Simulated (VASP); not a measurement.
A run of VASP 6.6.1 is set up as follows.

Contents of INCAR:

```
ALGO = Normal
EDIFF = 1E-6
ENCUT = 600
GGA = PE
GGA_COMPAT = False
ISIF = 2
ISMEAR = -1
LASPH = True
LCHARG = True
LELF = True
LREAL = False
LVHAR = True
LWAVE = False
NBANDS = 16
NELM = 120
PREC = Accurate
SIGMA = 0.05
```

KPOINTS

```
k-points
0
Gamma
  10 10 10
```

Contents of POSCAR:

```
NbC
1.0
    0.0000000000      2.1889341392      2.1889341392
    2.1889341392      0.0000000000      2.1889341392
    2.1889341392      2.1889341392      0.0000000000
Nb C
1 1
Direct
    0.0000000000      0.0000000000      0.0000000000
    0.5000000000      0.5000000000      0.5000000000
```

Potentials or basis: VASP PAW PBE potentials, release 64 (Nb_sv, C).

Launch:

```console
$ cat potpaw_PBE.64/Nb_sv/POTCAR potpaw_PBE.64/C/POTCAR > POTCAR
$ mpirun -np 1 vasp_std > vasp.out
```

Problem. Predict the pressure.

Solution. 24.6 GPa.

Run time: the PBE single point behind this (2 atoms in its input) needed 25 s (wall time) on one MPI rank of Intel Xeon 6975P-C. The host was shared with other jobs.
